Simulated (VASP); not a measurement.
A run of VASP 6.6.1 is set up as follows.

File INCAR:

```
ALGO = Normal ; EDIFF = 1E-8
ENCUT = 400 ; GGA_COMPAT = False
ISIF = 2 ; ISMEAR = -1
LASPH = True ; LCHARG = False
LEFG = True ; LREAL = False
LWAVE = False ; NBANDS = 11
NELM = 120 ; PREC = Accurate
SIGMA = 0.08
```

The input KPOINTS:

```
k-points
0
Gamma
  12 12 12
```

POSCAR

```
Si
1.0
    0.0000000000      2.6883153000      2.7154700000
    2.6883153000      0.0000000000      2.7154700000
    2.6883153000      2.6883153000      0.0000000000
Si
2
Direct
    0.5000000000      0.5000000000      0.5000000000
    0.7500000000      0.7500000000      0.7500000000
```

Potentials or basis: VASP PAW LDA potentials, release 64 (Si).

The run is started by

```sh
$ cat potpaw_LDA.64/Si/POTCAR > POTCAR
$ mpirun -np 1 vasp_std > vasp.out
```

Task: Estimate the pressure.

Result: 0.4 GPa.

Task: Estimate the band gap on the k mesh.

Result: 0.38 eV (least direct gap 2.50 eV).

Stress tensor (GPa, compression positive):
```
 0.75  0.00  0.00
 0.00  0.75  0.00
 0.00  0.00 -0.22
```

Caveat: the cell differs from its parent crystal (equal xx and yy strain of -1 %); without QUAD_EFG the Cq values of the log hold for a quadrupole moment of 1 mb, not for the nuclei. A k mesh can miss the band edges.

Time and hardware: the VASP run behind this (2 atoms in its input) took 36 s of wall time on one MPI rank of Intel Xeon (Emerald Rapids). The host was shared with other jobs.
